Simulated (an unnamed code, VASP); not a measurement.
Two plane-wave programs on Sr

The input INCAR:

```
PREC     = Accurate       # precision mode
ENCUT    = 600            # plane-wave cutoff, eV
EDIFF    = 1E-7           # SCF threshold, eV
ISMEAR   = 0              # smearing method
SIGMA    = 0.1            # smearing width, eV
LREAL    = False          # projectors in reciprocal space
LASPH    = True           # aspherical terms in the spheres
NELM     = 60             # most SCF steps
ALGO     = Fast           # electronic algorithm
ISIF     = 3              # what is computed and relaxed
LWAVE    = False          # write WAVECAR
LCHARG   = False          # write CHGCAR
GGA      = PE             # functional
IBRION   = 2              # ionic algorithm
NSW      = 80             # ionic steps
EDIFFG   = -0.05          # ionic threshold
```

File KPOINTS:

```
Automatic mesh
0
Gamma
  6 6 4
```

File POSCAR:

```
Sr
1.0
    3.3678221985      0.0000000000      0.0000000000
   -1.6839110993      2.9166195794      0.0000000000
    0.0000000000      0.0000000000      5.4502839606
Sr
2
Direct
    0.3333333333      0.6666666667      0.2500000000
    0.6666666667      0.3333333333      0.7500000000
```

Input for the unnamed code:

```yaml
crystal:
  lattice:
    - [3.3678221985, 0.0, 0.0]
    - [-1.6839110993, 2.9166195794, 0.0]
    - [0.0, 0.0, 5.4502839606]
  atoms:
    - { symbol: Sr, position: [0.3333333333, 0.6666666667, 0.25] }
    - { symbol: Sr, position: [0.6666666667, 0.3333333333, 0.75] }
basis:
  ecutwfc: 420
kpoints:
  mp_grid: { grid: [6, 6, 4] }
hamiltonian:
  xc: pbe
scf:
  occupations: { method: gaussian, width: 0.1 }
output:
  forces: true
  stress: true
  eigenvalues: true
relax:
  adjacent_minimum: "off"
  f_tol: 0.05
  max_steps: 60
  cell: { stress_tol: 0.5 }
```

Alike in both runs: task relaxation of cell and atoms; functional PBE; k mesh 6 × 6 × 4; occupations gaussian, width 0.1 eV; no spin polarisation.

```csv
,VASP,unnamed code
version,VASP 6.6.1,unnamed code
potentials or method,"VASP PAW PBE potentials, release 64 (Sr_sv), cutoff 600 eV","scalar-relativistic, plane waves, PAW"
valence electrons in the cell,20,20
```

|  | VASP | unnamed code | unnamed code less VASP |
| --- | --- | --- | --- |
| gap on the k mesh at the Fermi level, each at its own relaxed structure (eV) | none | none | - |
| relaxed volume (Å³/atom) | 55.79 | 54.80 | -0.986 |
| relaxed length of the cell vector where the two differ most in proportion (Å) | 4.302 | 4.272 | -0.0299 |

A gap of «none» marks a metal or a gap that the smearing closes.

Noted on VASP's run: the volume moved by over 15 %.

Time and hardware:

|  | unnamed code | VASP |
| --- | --- | --- |
| wall time | 16 s | not given |
| run on | 1 thread | 1 core |
| processor | Intel Xeon at 2.7 GHz | Intel Xeon 6975P-C (Granite Rapids) |
| launch command | `dft run input.yaml --threads 1 --pin off --max-ram 2560MiB --backend cpu --events-out ev --progress --plain --runs-dir out` | `mpirun -np 1 vasp_std > vasp.out` |

Each time is that of a single run on a shared host, so it is rough. The unnamed code's time covers its whole relaxation, of 10 steps. The unnamed code was a development build.
